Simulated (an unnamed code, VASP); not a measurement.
# One calculation of BiPb4, two programs

```xyz
5
Lattice="3.5635 0.0000 0.0000 0.0000 5.0395 0.0000 0.0000 0.0000 23.1269" Properties=species:S:1:pos:R:3 pbc="T T T"
Pb    0.0000    0.0000    8.2477
Pb    1.7817    2.5197    9.7564
Pb    1.7817    2.5197   13.3705
Pb    0.0000    0.0000   14.8792
Bi    0.0000    0.0000   11.5635
```

Alike in both runs: task single point; functional PBE; k mesh 12 × 8 × 1; occupations fermi-dirac, width 0.1 eV; no spin polarisation.

|  | VASP | unnamed code |
| --- | --- | --- |
| version | VASP 6.6.1 | unnamed code |
| potentials or method | VASP PAW PBE potentials, release 64 (Pb_d, Bi_d), cutoff 400 eV | all-electron LAPW, scalar-relativistic |

```csv
,VASP,unnamed code,unnamed code less VASP
rms of the force components (eV/Å),0.005,0.006,+0.0001
```

The unnamed code ran all-electron here, and VASP with PAW potentials.

Spin-orbit coupling is off throughout.

Cost of the runs:

|  | VASP | unnamed code |
| --- | --- | --- |
| wall time | not given | 268 s |
| run on | 1 core | 2 threads |
| processor | Intel Xeon Platinum 8488C (Sapphire Rapids) | Arm Neoverse V1 |
| launch command | `mpirun -np 1 vasp_std > vasp.out` | `dft run input.yaml --threads 2 --pin off --max-ram 5120MiB --backend cpu --events-out ev --progress --plain --runs-dir out` |

Each time is that of a single run on a host shared with other jobs, which can slow it. A run may also have computed things that aren't shown. The unnamed code was a development build. These times show the scale of the cost.
